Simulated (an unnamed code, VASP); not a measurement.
# One calculation of TiPt3, two programs

```
Ti Pt
1.0
     3.97240    0.00000    0.00000
     0.00000    3.97240    0.00000
     0.00000    0.00000    3.97240
Ti Pt
1 3
Direct
  0.00000 0.00000 0.00000
  0.00000 0.50000 0.50000
  0.50000 0.00000 0.50000
  0.50000 0.50000 0.00000
```

Alike in both runs: functional r2SCAN; k mesh 9 × 9 × 9; occupations fermi-dirac, width 0.1 eV; no spin polarisation.

The unnamed code relaxed the structure, and its values are those at the end. VASP's run is a single point on that final structure, the one shown.

|  | VASP | unnamed code |
| --- | --- | --- |
| version | VASP 6.6.1 | unnamed code |
| potentials or method | VASP PAW PBE potentials, release 64 (Ti_sv, Pt_sv_GW) | PAW plane waves |
| plane-wave cutoff (eV) | 630 | 500 |
| valence electrons in the cell | 66 | 66 |

|  | VASP | unnamed code | unnamed code less VASP |
| --- | --- | --- | --- |
| pressure (GPa) | -9.5 | -9.1 | +0.37 |

VASP's potentials were made for PBE, not for r2SCAN. The unnamed code's warnings: stress scf threshold loose.

Neither program's run includes spin-orbit coupling.

Cost of the runs:

|  | unnamed code | VASP |
| --- | --- | --- |
| wall time | 19 s | not given |
| run on | 2 threads | 1 core |
| processor | Arm Neoverse V1 | Intel Xeon Platinum 8488C (Sapphire Rapids) |
| launch command | `dft run input.yaml --threads 2 --pin off --max-ram 5632MiB --backend cpu --events-out ev --progress --plain --runs-dir out` | `mpirun -np 1 vasp_std > vasp.out` |

Each time is that of a single run on a shared host, so it is rough. The unnamed code's time covers its whole relaxation. The unnamed code was a development build. These times show the scale of the cost.
